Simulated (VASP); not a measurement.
# SbP in VASP: a series of runs

The runs below take SbP through single point, with PBE+D3(BJ).

Everything below comes from runs of VASP 6.6.1. Logs are shortened: lines on timing, memory, paths and dates and some standing lists are left out, and cuts for length are marked.

## 1. The cell of the first run

The cell holds a slab with vacuum, 2 atoms: a = 3.419 Å, b = 3.419 Å, c = 28.000 Å, α = 90.00°, β = 90.00°, γ = 120.00°.

## 2. Single point, PBE+D3(BJ)

Input file INCAR:

```
SYSTEM = SbP
PREC = Accurate
ENCUT = 400
EDIFF = 1E-6
ISMEAR = 0
SIGMA = 0.02
LREAL = .FALSE.
LASPH = .TRUE.
NELM = 120
ALGO = Normal
ISIF = 2
LWAVE = .FALSE.
LCHARG = .FALSE.
LDIPOL = .TRUE.
IDIPOL = 3
DIPOL = 0.5 0.5 0.500
GGA = PE
IVDW = 12
NBANDS = 12
GGA_COMPAT = .FALSE.
NELMDL = -8
```

Input file KPOINTS:

```
Automatic mesh
0
G
  9 9 1
  0 0 0
```

Input file POSCAR:

```
SbP
1.0
    3.4190000000      0.0000000000      0.0000000000
   -1.7095000000      2.9609408556      0.0000000000
    0.0000000000      0.0000000000     28.0000000000
P Sb
1 1
Direct
    0.3333333333      0.6666666667      0.5165535714
    0.6666666667      0.3333333333      0.4834464286
```

Potentials or basis: VASP PAW PBE potentials, release 64 (P, Sb).

Launch:

```sh
$ cat potpaw_PBE.64/P/POTCAR potpaw_PBE.64/Sb/POTCAR > POTCAR
$ mpirun -np 1 vasp_std > vasp.out
```

OUTCAR:

```text
SYSTEM = SbP
   PREC = Accurate
   ENCUT = 400
   EDIFF = 1E-6
   ISMEAR = 0
   LREAL = .FALSE.
   LASPH = .TRUE.
   NELM = 120
   ISIF = 2
   GGA = PE
   IVDW = 12
   NELMDL = -8
 IVDW          = 12

 ion  position               nearest neighbor table
   1  0.333  0.667  0.517-   2 2.18   2 2.18   2 2.18
   2  0.667  0.333  0.483-   1 2.18   1 2.18   1 2.18

  LATTYP: Found a hexagonal cell.
 ALAT       =     3.4190000000
 C/A-ratio  =     8.1895291021

  Lattice vectors:

 A1 = (   3.4190000000,   0.0000000000,   0.0000000000)
 A2 = (  -1.7095000000,   2.9609408556,   0.0000000000)
 A3 = (   0.0000000000,   0.0000000000,  28.0000000000)

Analysis of symmetry for initial positions (statically):
=====================================================================
 Subroutine PRICEL returns:
 Original cell was already a primitive cell.

 Routine SETGRP: Setting up the symmetry group for a
 hexagonal supercell.

 Subroutine GETGRP returns: Found  6 space group operations
 (whereof  6 operations were pure point group operations)
 out of a pool of 24 trial point group operations.

The static configuration has the point symmetry C_3v.

Analysis of symmetry for dynamics (positions and initial velocities):
=====================================================================
 Subroutine PRICEL returns:
 Original cell was already a primitive cell.

 Routine SETGRP: Setting up the symmetry group for a
 hexagonal supercell.

 Subroutine GETGRP returns: Found  6 space group operations
 (whereof  6 operations were pure point group operations)
 out of a pool of 24 trial point group operations.

The dynamic configuration has the point symmetry C_3v.

 Subroutine INISYM returns: Found  6 space group operations
 (whereof  6 operations are pure point group operations),
 and found     1 'primitive' translations

----------------------------------------------------------------------------------------

                                     Primitive cell

  volume of cell :     283.4568

  direct lattice vectors                    reciprocal lattice vectors
     3.419000000  0.000000000  0.000000000     0.292483182  0.168865244  0.000000000
    -1.709500000  2.960940856  0.000000000     0.000000000  0.337730488  0.000000000
     0.000000000  0.000000000 28.000000000     0.000000000  0.000000000  0.035714286

  length of vectors
     3.419000000  3.419000000 28.000000000     0.337730488  0.337730488  0.035714286

  position of ions in fractional coordinates (direct lattice)
     0.333333333  0.666666667  0.516553571
     0.666666667  0.333333333  0.483446429

  ion indices of the primitive-cell ions
   primitive index   ion index
                 1           1
                 2           2

----------------------------------------------------------------------------------------

 KPOINTS: Automatic mesh

Automatic generation of k-mesh.
 Grid dimensions read from file:
 generate k-points for:    9    9    1

 Generating k-lattice:

  Cartesian coordinates                     Fractional coordinates (reciprocal lattice)
     0.032498131  0.018762805  0.000000000     0.111111111  0.000000000  0.000000000
     0.000000000  0.037525610  0.000000000     0.000000000  0.111111111  0.000000000
     0.000000000  0.000000000  0.035714286     0.000000000  0.000000000  1.000000000

  Length of vectors
     0.037525610  0.037525610  0.035714286

  Shift w.r.t. Gamma in fractional coordinates (k-lattice)
     0.000000000  0.000000000  0.000000000

 Subroutine IBZKPT returns following result:
 ===========================================

 Found     12 irreducible k-points:

 Following reciprocal coordinates:
            Coordinates               Weight
  0.000000  0.000000  0.000000      1.000000
  0.111111  0.000000  0.000000      6.000000
  0.222222  0.000000  0.000000      6.000000
  0.333333  0.000000  0.000000      6.000000
  0.444444  0.000000  0.000000      6.000000
  0.111111  0.111111  0.000000      6.000000
  0.222222  0.111111  0.000000     12.000000
  0.333333  0.111111  0.000000     12.000000
  0.444444  0.111111  0.000000      6.000000
  0.222222  0.222222  0.000000      6.000000
  0.333333  0.222222  0.000000     12.000000
  0.333333  0.333333  0.000000      2.000000
   k-points           NKPTS =     12   k-points in BZ     NKDIM =     12   number of bands    NBANDS=     12
   number of dos      NEDOS =    301   number of ions     NIONS =      2
   total plane-waves  NPLWV = 110592
   dimension x,y,z NGX =    24 NGY =   24 NGZ =  192
   dimension x,y,z NGXF=    48 NGYF=   48 NGZF=  384
   ions per type =               1   1
   NGX,Y,Z   is equivalent  to a cutoff of  11.67, 11.67, 11.40 a.u.
   NGXF,Y,Z  is equivalent  to a cutoff of  23.34, 23.34, 22.80 a.u.
 SYSTEM =  SbP
   PREC   = accura    normal or accurate (medium, high low for compatibility)
   ISTART =      0    job   : 0-new  1-cont  2-samecut
   ICHARG =      2    charge: 1-file 2-atom 10-const
   ISPIN  =      1    spin polarized calculation?
   LNONCOLLINEAR =      F non collinear calculations
   LSORBIT =      F    spin-orbit coupling
   LASPH  =      T    aspherical Exc in radial PAW
   ENCUT  =  400.0 eV  29.40 Ry    5.42 a.u.   5.58  5.58 45.66*2*pi/ulx,y,z
   NELM   =    120;   NELMIN=  2; NELMDL= -8     # of ELM steps
   EDIFF  = 0.1E-05   stopping-criterion for ELM
   LREAL  =      F    real-space projection
   EDIFFG = 0.1E-04   stopping-criterion for IOM
   NSW    =      0    number of steps for IOM
   IBRION =     -1    ionic relax: 0-MD 1-quasi-New 2-CG
   NFREE  =      0    steps in history (QN), initial steepest desc. (CG)
   ISIF   =      2    stress and relaxation
   ISYM   =      2    0-nonsym 1-usesym 2-fastsym
   POTIM  = 0.5000    time-step for ionic-motion
   TEBEG  =    0.0;   TEEND  =   0.0 temperature during run
   PSTRESS=    0.0 pullay stress
   NELECT =      10.0000    total number of electrons
   NUPDOWN=      -1.0000    fix difference up-down
   EMIN   =  10.00;   EMAX   =-10.00  energy-range for DOS
   EFERMI =   0.00;   METHOD = LEGACY
   ISMEAR =     0;   SIGMA  =   0.02  broadening in eV -4-tet -1-fermi 0-gaus
   EFERMI_NEDOS =   21; number of points for ismear=-14 and -15
   IALGO  =     38    algorithm
   IMIX   =      4    mixing-type and parameters
     AMIX     =   0.40;   BMIX     =  1.00
[... 53 lines left out ...]
     12       2.4018      0.00000

 k-point     2 :       0.1111    0.0000    0.0000
  band No.  band energies     occupation
      1     -19.6999      2.00000
      2      -9.7774      2.00000
      3      -7.1437      2.00000
      4      -6.1805      2.00000
      5      -3.3878      2.00000
      6      -1.4371      0.00000
      7      -0.0997      0.00000
      8      -0.0082      0.00000
      9       1.4181      0.00000
     10       1.9710      0.00000
     11       2.3687      0.00000
     12       2.6122      0.00000

 k-point     3 :       0.2222    0.0000    0.0000
  band No.  band energies     occupation
      1     -19.0919      2.00000
      2      -9.9667      2.00000
      3      -8.8533      2.00000
      4      -7.0064      2.00000
      5      -3.2282      1.99991
      6      -2.3140      0.00000
      7       1.0216      0.00000
      8       1.3560      0.00000
      9       2.0584      0.00000
     10       2.5925      0.00000
     11       2.9217      0.00000
     12       3.2256      0.00000

 k-point     4 :       0.3333    0.0000    0.0000
  band No.  band energies     occupation
      1     -18.1111      2.00000
      2     -12.1575      2.00000
      3      -8.1852      2.00000
      4      -7.7084      2.00000
      5      -3.7150      2.00000
      6      -2.8245      0.00000
      7       0.3613      0.00000
      8       2.3719      0.00000
      9       3.0409      0.00000
     10       3.5690      0.00000
     11       4.0072      0.00000
     12       4.2928      0.00000

 k-point     5 :       0.4444    0.0000    0.0000
  band No.  band energies     occupation
      1     -16.9424      2.00000
      2     -14.0517      2.00000
      3      -8.0916      2.00000
      4      -7.2321      2.00000
      5      -4.7179      2.00000
      6      -3.1183      0.00011
      7       0.5949      0.00000
      8       2.4814      0.00000
      9       2.9395      0.00000
     10       4.4354      0.00000
     11       5.0379      0.00000
     12       5.4352      0.00000

 k-point     6 :       0.1111    0.1111    0.0000
  band No.  band energies     occupation
      1     -19.2933      2.00000
      2      -9.6295      2.00000
      3      -8.5420      2.00000
      4      -7.1338      2.00000
      5      -3.2341      1.99998
      6      -1.0260      0.00000
      7      -0.4432      0.00000
      8       1.3985      0.00000
      9       1.8807      0.00000
     10       2.3024      0.00000
     11       2.7193      0.00000
     12       3.0333      0.00000

 k-point     7 :       0.2222    0.1111    0.0000
  band No.  band energies     occupation
      1     -18.4944      2.00000
      2     -11.1266      2.00000
      3      -8.5300      2.00000
      4      -8.1620      2.00000
      5      -3.3092      2.00000
      6      -1.5120      0.00000
      7       0.7142      0.00000
      8       1.1404      0.00000
      9       2.3346      0.00000
     10       2.7328      0.00000
     11       3.4568      0.00000
     12       3.7597      0.00000

 k-point     8 :       0.3333    0.1111    0.0000
  band No.  band energies     occupation
      1     -17.3707      2.00000
      2     -13.1823      2.00000
      3      -8.9261      2.00000
      4      -7.4954      2.00000
      5      -4.1394      2.00000
      6      -1.8431      0.00000
      7       0.3631      0.00000
      8       1.5178      0.00000
      9       3.7695      0.00000
     10       3.9833      0.00000
     11       4.2199      0.00000
     12       4.7457      0.00000

 k-point     9 :       0.4444    0.1111    0.0000
  band No.  band energies     occupation
      1     -16.4948      2.00000
      2     -14.3983      2.00000
      3      -9.1445      2.00000
      4      -6.7944      2.00000
      5      -4.9065      2.00000
      6      -1.9575      0.00000
      7       0.2968      0.00000
      8       2.0416      0.00000
      9       2.8562      0.00000
     10       5.2378      0.00000
     11       5.6402      0.00000
     12       5.9342      0.00000

 k-point    10 :       0.2222    0.2222    0.0000
  band No.  band energies     occupation
      1     -17.5315      2.00000
      2     -12.5581      2.00000
      3      -9.7308      2.00000
      4      -7.6189      2.00000
      5      -3.7820      2.00000
      6      -0.2013      0.00000
      7       0.4258      0.00000
      8       1.1036      0.00000
      9       1.8003      0.00000
     10       3.7197      0.00000
     11       4.4412      0.00000
     12       4.7343      0.00000

 k-point    11 :       0.3333    0.2222    0.0000
  band No.  band energies     occupation
      1     -16.3617      2.00000
      2     -14.0515      2.00000
      3     -10.4965      2.00000
      4      -6.6438      2.00000
      5      -4.6384      2.00000
      6      -0.7869      0.00000
      7       0.5953      0.00000
      8       1.8051      0.00000
      9       3.5146      0.00000
     10       3.8603      0.00000
     11       5.1095      0.00000
     12       5.5498      0.00000

 k-point    12 :       0.3333    0.3333    0.0000
  band No.  band energies     occupation
      1     -15.5520      2.00000
      2     -14.7032      2.00000
      3     -11.1814      2.00000
      4      -6.0744      2.00000
      5      -4.9938      2.00000
      6      -1.3537      0.00000
      7       2.4046      0.00000
      8       2.6387      0.00000
      9       3.2048      0.00000
     10       3.3764      0.00000
     11       4.8216      0.00000
     12       5.1657      0.00000

------------------------ aborting loop because EDIFF is reached ----------------------------------------

 vacuum level on the upper side and lower side of the slab       (xc-potential included)        -0.040        -0.027

 Edisp (eV)   -0.53809

 E8    (eV) :    -0.2461

  FORCE on cell =-STRESS in cart. coord.  units (eV):
  Direction    XX          YY          ZZ          XY          YZ          ZX
  --------------------------------------------------------------------------------------
  -------------------------------------------------------------------------------------
  Total      16.81249    16.81249     9.51300     0.00000     0.00000     0.00000
  in kB      95.02891    95.02891    53.77014     0.00000     0.00000     0.00000
  external pressure =       81.28 kB  Pullay stress =        0.00 kB

 VOLUME and BASIS-vectors are now :
 -----------------------------------------------------------------------------
  energy-cutoff  :      400.00
  volume of cell :      283.46
      direct lattice vectors                 reciprocal lattice vectors
     3.419000000  0.000000000  0.000000000     0.292483182  0.168865244  0.000000000
    -1.709500000  2.960940856  0.000000000     0.000000000  0.337730488  0.000000000
     0.000000000  0.000000000 28.000000000     0.000000000  0.000000000  0.035714286

 POSITION                                       TOTAL-FORCE (eV/Angst)
 -----------------------------------------------------------------------------------
     -0.00000      1.97396     14.46350        -0.000000      0.000000     10.270405
      1.70950      0.98698     13.53650         0.000000      0.000000    -10.270405
 -----------------------------------------------------------------------------------
    total drift:                                0.000000     -0.000000      0.000174

  FREE ENERGIE OF THE ION-ELECTRON SYSTEM (eV)
  ---------------------------------------------------
  free  energy   TOTEN  =        -6.1700787152 eV

  energy  without entropy=       -6.1700777570  energy(sigma->0) =       -6.17007824

 vacuum level on the upper side and lower side of the slab         1.989         2.021
```

Run time: 48 s. Hardware: 1 thread of Intel Xeon 8481C, shared host; peak memory 0.33 GiB.

Results:

```yaml
Free_energy: -6.1701 eV
Largest_force: 10.270 eV/Å
Band_gap_on_the_k_mesh: 0.11 eV (least direct gap 0.89 eV)
Dispersion_energy_per_atom: -0.269 eV
```

Forces in eV/Å, atoms in the order of the input:
```
P     0.000   0.000  10.270
Sb    0.000   0.000 -10.270
```

Levels at points of the mesh, in eV from the valence-band top:
| k point | band 1 | band 2 | band 3 | band 4 | band 5 | band 6 | band 7 | band 8 | band 9 | band 10 |
| --- | --- | --- | --- | --- | --- | --- | --- | --- | --- | --- |
| (0.00, 0.00, 0.00) | -16.68 | -6.71 | -2.52 | -2.52 | -0.29 | 1.85 | 2.44 | 2.44 | 4.44 | 5.05 |

Caveat: semilocal functionals underestimate gaps, and a narrow one can read as zero; spin-orbit coupling is left out, which moves the levels of the heavy elements.

## 3. Single point, PBE+D3(BJ)

This run uses another cell than the first one.

Input file INCAR:

```
SYSTEM = SbP
PREC = Accurate ; ENCUT = 400
EDIFF = 1E-6 ; ISMEAR = 0
SIGMA = 0.02 ; LREAL = .False.
LASPH = .True. ; NELM = 120
ALGO = Normal ; ISIF = 2
LWAVE = .False. ; LCHARG = .False.
LDIPOL = .True. ; IDIPOL = 3
DIPOL = 0.5 0.5 0.500 ; GGA = PE
IVDW = 12 ; NBANDS = 12
GGA_COMPAT = .False. ; NELMDL = -8
```

Input file KPOINTS:

```
Automatic mesh
0
Gamma
  9 9 1
  0 0 0
```

Input file POSCAR:

```
SbP
1.0
    3.7750000000      0.0000000000      0.0000000000
   -1.8875000000      3.2692458993      0.0000000000
    0.0000000000      0.0000000000     28.0000000000
P Sb
1 1
Direct
    0.3333333333      0.6666666667      0.5276071429
    0.6666666667      0.3333333333      0.4723928571
```

Potentials or basis: VASP PAW PBE potentials, release 64 (P, Sb).

Launch:

```sh
$ cat potpaw_PBE.64/P/POTCAR potpaw_PBE.64/Sb/POTCAR > POTCAR
$ mpirun -np 1 vasp_std > vasp.out
```

Wall time 1.8 min (1 thread of Intel Xeon 8481C, shared host); peak memory 0.39 GiB.

The run converged. Its results:

```yaml
Free_energy: -9.5700 eV
Largest_force: 1.304 eV/Å
Band_gap_on_the_k_mesh: 1.39 eV (least direct gap 2.07 eV)
Dispersion_energy_per_atom: -0.211 eV
```

Forces on the atoms (eV/Å):
```
P    0.000  0.000 -1.304
Sb   0.000  0.000  1.304
```

Levels at points of the mesh, in eV from the valence-band top:
```
           k point  band 1  band 2  band 3  band 4  band 5  band 6  band 7  band 8  band 9  band 10
(0.00, 0.00, 0.00)  -12.00   -6.63   -0.81    0.00    0.00    2.07    3.35    3.35    4.33     5.01
```

Caveat: spin-orbit coupling is left out, which moves the levels of the heavy elements.

## 4. Single point, PBE+D3(BJ)

Input file INCAR:

```
SYSTEM = SbP
PREC = Accurate
ENCUT = 400
EDIFF = 1E-6
ISMEAR = 0
SIGMA = 0.02
LREAL = .FALSE.
LASPH = .TRUE.
NELM = 120
ALGO = Normal
ISIF = 2
LWAVE = .FALSE.
LCHARG = .FALSE.
LDIPOL = .TRUE.
IDIPOL = 3
DIPOL = 0.5 0.5 0.500
GGA = PE
IVDW = 12
NBANDS = 12
GGA_COMPAT = .FALSE.
NELMDL = -8
```

Input file KPOINTS:

```
Automatic mesh
0
G
  9 9 1
  0 0 0
```

Input file POSCAR:

```
SbP
1.0
    3.4190000000      0.0000000000      0.0000000000
   -1.7095000000      2.9609408556      0.0000000000
    0.0000000000      0.0000000000     28.0000000000
P Sb
1 1
Direct
    0.3333333333      0.6666666667      0.5276071429
    0.6666666667      0.3333333333      0.4723928571
```

Launch:

```sh
$ cat potpaw_PBE.64/P/POTCAR potpaw_PBE.64/Sb/POTCAR > POTCAR
$ mpirun -np 1 vasp_std > vasp.out
```

It took 1.8 min on 1 thread of Intel Xeon (Emerald Rapids), shared host; peak memory 0.32 GiB.

It converged, with:

| Quantity | Value |
| --- | --- |
| Free energy | -9.3809 eV |
| Largest force | 0.099 eV/Å |
| Band gap on the k mesh | 0.14 eV (least direct gap 2.42 eV) |
| Dispersion energy per atom | -0.259 eV |

Forces in eV/Å, atoms in the order of the input:
```
P    0.000  0.000 -0.099
Sb   0.000  0.000  0.099
```

Levels at points of the mesh, in eV from the valence-band top:
```csv
k point,band 1,band 2,band 3,band 4,band 5,band 6,band 7,band 8,band 9,band 10
"(0.00, 0.00, 0.00)",-14.32,-8.10,-2.40,0.00,0.00,2.63,3.73,3.81,3.81,4.11
```

Caveat: semilocal functionals underestimate gaps, and a narrow one can read as zero; spin-orbit coupling is left out, which moves the levels of the heavy elements.

## 5. Single point, PBE+D3(BJ)

This run uses another cell than the first one.

Input file INCAR:

```
PREC = Accurate
ENCUT = 400
EDIFF = 1E-6
ISMEAR = 0
SIGMA = 0.02
LREAL = F
LASPH = T
NELM = 120
ALGO = Normal
ISIF = 2
LWAVE = F
LCHARG = F
LDIPOL = T
IDIPOL = 3
DIPOL = 0.5 0.5 0.500
GGA = PE
IVDW = 12
NBANDS = 12
GGA_COMPAT = F
NELMDL = -8
```

Input file KPOINTS:

```
regular mesh
0
Gamma
  9 9 1
```

Input file POSCAR:

```
SbP
1.0
    3.7040000000      0.0000000000      0.0000000000
   -1.8520000000      3.2077580956      0.0000000000
    0.0000000000      0.0000000000     28.0000000000
P Sb
1 1
Direct
    0.3333333333      0.6666666667      0.5331250000
    0.6666666667      0.3333333333      0.4668750000
```

Launch:

```sh
$ cat potpaw_PBE.64/P/POTCAR potpaw_PBE.64/Sb/POTCAR > POTCAR
$ mpirun -np 1 vasp_std > vasp.out
```

It took 95 s on 1 thread of AMD EPYC (Zen 3), shared host; peak memory 0.29 GiB.

It converged, with:

- Free energy: -8.8594 eV
- Largest force: 3.308 eV/Å
- Band gap on the k mesh: zero (bands 5 and 6 overlap by 0.24 eV)
- Dispersion energy per atom: -0.216 eV

Forces in eV/Å, atoms in the order of the input:
```
P    0.000  0.000 -3.308
Sb   0.000  0.000  3.308
```

Levels at points of the mesh, in eV from the Fermi level:
```tsv
k point	band 2	band 3	band 4	band 5	band 6	band 7	band 8	band 9
(0.00, 0.00, 0.00)	-8.22	-2.36	0.15	0.15	1.58	2.84	2.84	3.36
```

Caveat: spin-orbit coupling is left out, which moves the levels of the heavy elements.

## 6. Overview

```csv
cell,gap on the mesh (eV),largest force (eV/Å)
"a = 3.419, b = 3.419, c = 28.000 Å, angles 90.0, 90.0, 120.0°, 2 atoms, atomic positions A",0.11,10.27
"a = 3.775, b = 3.775, c = 28.000 Å, angles 90.0, 90.0, 120.0°, 2 atoms, atomic positions B",1.39,1.30
"a = 3.419, b = 3.419, c = 28.000 Å, angles 90.0, 90.0, 120.0°, 2 atoms, atomic positions B",0.14,0.10
"a = 3.704, b = 3.704, c = 28.000 Å, angles 90.0, 90.0, 120.0°, 2 atoms, atomic positions C",none,3.31
```

Alike in all rows: task single point; level PBE+D3(BJ); potentials or basis VASP PAW PBE potentials, release 64 (P, Sb); no spin polarisation; k mesh 9 × 9 × 1; cutoff (eV) 400; smearing gaussian 0.02 eV.

Caveats: spin-orbit coupling is left out, which moves the levels of the heavy elements; semilocal functionals underestimate gaps, and a narrow one can read as zero (at least some runs).

Absolute energies hang on the potentials; compare differences alone.
